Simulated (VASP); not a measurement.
CdS, 4 atoms in the cell. Symmetry: P6_3mc, No. 186, hexagonal system. The conventional cell has a = 4.122 Å, b = 4.122 Å, c = 6.692 Å, α = 90.00°, β = 90.00°, γ = 120.00°. Within 3.3 Å of Cd (site symmetry 3m) lie 4 S at 2.51 to 2.52 Å. Within 3.3 Å of S (site symmetry 3m) lie 4 Cd at 2.51 to 2.52 Å. 

```yaml
Program: VASP 6.6.1
Task: single point
Functional: r2SCAN
Potentials_or_basis: VASP PAW PBE potentials, release 64 (Cd, S)
Cutoff: 550 eV
k_mesh: 7 × 7 × 4
Occupations: fermi-dirac, width 0.05 eV
Spin: non-collinear spin, zero start, spin-orbit coupling
Starting_moments: "[[0.0, 0.0, 0.0], [0.0, 0.0, 0.0], [0.0, 0.0, 0.0], [0.0, 0.0, 0.0]] μB"
Dipole_correction: no
Further_INCAR_settings: ALGO = Normal; EDIFF = 1e-06; NBANDS = 50
```

Potentials or basis: VASP PAW PBE potentials, release 64 (Cd, S).

The run is started by

```console
$ cat potpaw_PBE.64/Cd/POTCAR potpaw_PBE.64/S/POTCAR > POTCAR
$ cp INCAR.step1 INCAR
$ mpirun -np 1 vasp_ncl > vasp.out
$ cp INCAR.step2 INCAR
$ mpirun -np 1 vasp_ncl > vasp.out
```

Hardware: 1 thread of Oxide Virtual Turin-like Processor, on a shared host.

Task: Estimate the wall time of this run.

Result: Run time: 62 min on 1 thread of Oxide Virtual Turin-like Processor, on a shared host, peak memory 0.64 GiB. Counts: k points 32.
